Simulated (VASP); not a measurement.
# MnS (Fm-3m) in VASP: a series of runs, part 2 of 2

VASP 6.6.1. The steps go on from the part before.

## (3) Single point, PBE, collinear spin, ferromagnetic start

Input file INCAR:

```
SYSTEM = MnS
  ALGO = Normal
  EDIFF = 1E-6
  ENCUT = 500
  GGA = PE
  GGA_COMPAT = .FALSE.
  ISIF = 2
  ISMEAR = 0
  ISPIN = 2
  LASPH = .TRUE.
  LCHARG = .FALSE.
  LMAXMIX = 4
  LORBIT = 11
  LREAL = .FALSE.
  LWAVE = .FALSE.
  MAGMOM = 4.68 0
  NBANDS = 20
  NELM = 200
  PREC = Accurate
  SIGMA = 0.05
```

Input file KPOINTS:

```
k-points
0
G
  12 12 12
  0 0 0
```

Input file POSCAR:

```
MnS
1.0
    0.0000000000      2.6122498864      2.6122498864
    2.6122498864      0.0000000000      2.6122498864
    2.6122498864      2.6122498864      0.0000000000
Mn S
1 1
Direct
    0.0000000000      0.0000000000      0.0000000000
    0.5000000000      0.5000000000      0.5000000000
```

Potentials or basis: VASP PAW PBE potentials, release 64 (Mn_pv, S).

Run with:

```console
cat potpaw_PBE.64/Mn_pv/POTCAR potpaw_PBE.64/S/POTCAR > POTCAR
mpirun -np 1 vasp_std > vasp.out
```

OUTCAR:

```text
SYSTEM = MnS
   EDIFF = 1E-6
   ENCUT = 500
   GGA = PE
   ISIF = 2
   ISMEAR = 0
   ISPIN = 2
   LASPH = .TRUE.
   LORBIT = 11
   LREAL = .FALSE.
   NELM = 200
   PREC = Accurate

 ion  position               nearest neighbor table
   1  0.000  0.000  0.000-   2 2.61   2 2.61   2 2.61   2 2.61   2 2.61   2 2.61
   2  0.500  0.500  0.500-   1 2.61   1 2.61   1 2.61   1 2.61   1 2.61   1 2.61

  LATTYP: Found a face centered cubic cell.
 ALAT       =     5.2244997728

  Lattice vectors:

 A1 = (   0.0000000000,   2.6122498864,   2.6122498864)
 A2 = (   2.6122498864,   0.0000000000,   2.6122498864)
 A3 = (   2.6122498864,   2.6122498864,   0.0000000000)

Analysis of symmetry for initial positions (statically):
=====================================================================
 Subroutine PRICEL returns:
 Original cell was already a primitive cell.

 Routine SETGRP: Setting up the symmetry group for a
 face centered cubic supercell.

 Subroutine GETGRP returns: Found 48 space group operations
[... 751 lines left out ...]
      6       4.9171      1.00000
[... 541 lines left out ...]
     19      21.2557      0.00000
     20      22.3472      0.00000

 [... further k-points ...]

------------------------ aborting loop because EDIFF is reached ----------------------------------------

  FORCE on cell =-STRESS in cart. coord.  units (eV):
  Direction    XX          YY          ZZ          XY          YZ          ZX
  --------------------------------------------------------------------------------------
  -------------------------------------------------------------------------------------
  Total       -0.6517207     -0.6517207     -0.6517207      0.0000000      0.0000000      0.0000000
  in kB      -29.2885557    -29.2885557    -29.2885557      0.0000000      0.0000000      0.0000000
  external PRESSURE =     -29.2885557 kB  Pullay stress =       0.0000000 kB

 VOLUME and BASIS-vectors are now :
 -----------------------------------------------------------------------------
  energy-cutoff  :      500.00
  volume of cell :       35.65
      direct lattice vectors                 reciprocal lattice vectors
     0.000000000  2.612249886  2.612249886    -0.191405884  0.191405884  0.191405884
     2.612249886  0.000000000  2.612249886     0.191405884 -0.191405884  0.191405884
     2.612249886  2.612249886  0.000000000     0.191405884  0.191405884 -0.191405884

 POSITION                                       TOTAL-FORCE (eV/Angst)
 -----------------------------------------------------------------------------------
      0.00000      0.00000      0.00000         0.000000     -0.000000      0.000000
      2.61225      2.61225      2.61225        -0.000000      0.000000     -0.000000
 -----------------------------------------------------------------------------------
    total drift:                               -0.000000      0.000000      0.000000

  FREE ENERGIE OF THE ION-ELECTRON SYSTEM (eV)
  ---------------------------------------------------
  free  energy   TOTEN  =       -14.0564044542 eV

  energy  without entropy=      -14.0552272781  energy(sigma->0) =      -14.05581587

 total charge

# of ion       s       p       d       tot
------------------------------------------
    1        0.214   6.160   4.922  11.296
    2        1.327   2.403   0.000   3.729
--------------------------------------------------
tot          1.540   8.563   4.922  15.025

 magnetization (x)

# of ion       s       p       d       tot
------------------------------------------
    1        0.052   0.039   4.206   4.296
    2        0.027   0.090   0.000   0.117
--------------------------------------------------
tot          0.078   0.129   4.206   4.413
```

OSZICAR:

```text
N       E                     dE             d eps       ncg     rms          rms(c)
DAV:   1     0.153573478920E+03    0.15357E+03   -0.99569E+03  5776   0.956E+02
DAV:   2    -0.728537881229E+01   -0.16086E+03   -0.15105E+03  6040   0.281E+02
DAV:   3    -0.151343838486E+02   -0.78490E+01   -0.77577E+01  6748   0.675E+01
DAV:   4    -0.152291777999E+02   -0.94794E-01   -0.94727E-01  6428   0.760E+00
DAV:   5    -0.152305830221E+02   -0.14052E-02   -0.14052E-02  6556   0.972E-01    0.113E+01
DAV:   6    -0.140330067821E+02    0.11976E+01   -0.45387E+00  6492   0.252E+01    0.989E+00
DAV:   7    -0.140534760492E+02   -0.20469E-01   -0.58995E-01  6272   0.908E+00    0.585E+00
DAV:   8    -0.140598562313E+02   -0.63802E-02   -0.30105E-02  6392   0.145E+00    0.318E+00
DAV:   9    -0.140552391553E+02    0.46171E-02   -0.12770E-02  6152   0.112E+00    0.418E-01
DAV:  10    -0.140562572963E+02   -0.10181E-02   -0.24761E-03  6128   0.390E-01    0.163E-01
DAV:  11    -0.140563204611E+02   -0.63165E-04   -0.32058E-04  6400   0.111E-01    0.130E-01
DAV:  12    -0.140563703276E+02   -0.49867E-04   -0.42369E-05  6368   0.609E-02    0.919E-02
DAV:  13    -0.140563946610E+02   -0.24333E-04   -0.94690E-06  6180   0.259E-02    0.531E-02
DAV:  14    -0.140564035736E+02   -0.89126E-05   -0.72644E-06  6072   0.197E-02    0.762E-03
DAV:  15    -0.140564044542E+02   -0.88062E-06   -0.29553E-07  3796   0.505E-03
   1 F= -.14056404E+02 E0= -.14055816E+02  d E =-.117718E-02  mag=     4.7747
```

stdout:

```text
POSCAR found type information on POSCAR MnS
 POSCAR found :  2 types and       2 ions
 scaLAPACK will be used
 LDA part: xc-table for (Slater+PW92), standard interpolation
 POSCAR, INCAR and KPOINTS ok, starting setup
 FFT: planning ... GRIDC
 FFT: planning ... GRID_SOFT
 FFT: planning ... GRID
 WAVECAR not read
 entering main loop
```

It took 59 s on 1 thread of Intel Xeon (Emerald Rapids), shared host; peak memory 0.22 GiB.

What came out:

```
Free energy                                           : -14.0564 eV
Pressure                                              : -2.9 GPa
Net moment                                            : 4.77 μB per cell
Site moments                                          : Mn +4.30; S +0.12 μB
Valence electrons inside the program's atomic spheres : Mn 11.30; S 3.73
```

Levels at points of the mesh, in eV from the Fermi level:
Spin up:
```csv
k point,band 10,band 11,band 12,band 13,band 14,band 15
"(0.00, 0.00, 0.00)",-1.85,-1.85,-1.85,1.65,8.58,8.58
"(0.50, 0.00, 0.00)",-2.51,0.36,0.36,2.82,5.38,5.38
"(0.50, 0.50, 0.00)",-2.76,-2.76,-2.29,0.83,5.45,10.07
```
Spin down:
| k point | band 4 | band 5 | band 6 | band 7 | band 8 | band 9 | band 10 | band 11 |
| --- | --- | --- | --- | --- | --- | --- | --- | --- |
| (0.00, 0.00, 0.00) | -14.20 | -1.62 | -1.62 | -1.62 | 0.35 | 0.35 | 0.35 | 0.38 |
| (0.50, 0.00, 0.00) | -12.95 | -6.29 | -3.30 | -3.30 | 1.29 | 1.29 | 1.48 | 3.16 |
| (0.50, 0.50, 0.00) | -12.79 | -5.48 | -3.12 | -3.12 | -0.74 | 0.80 | 1.53 | 1.53 |

Caveat: a cell with one magnetic atom can't hold antiferromagnetic order, which such compounds often take; semilocal functionals often make such compounds metallic where correlation or magnetic order opens a gap, which also shifts bond lengths. With open d or f shells a metallic result of PBE can be an artefact of self-interaction; +U or a hybrid may open a gap.
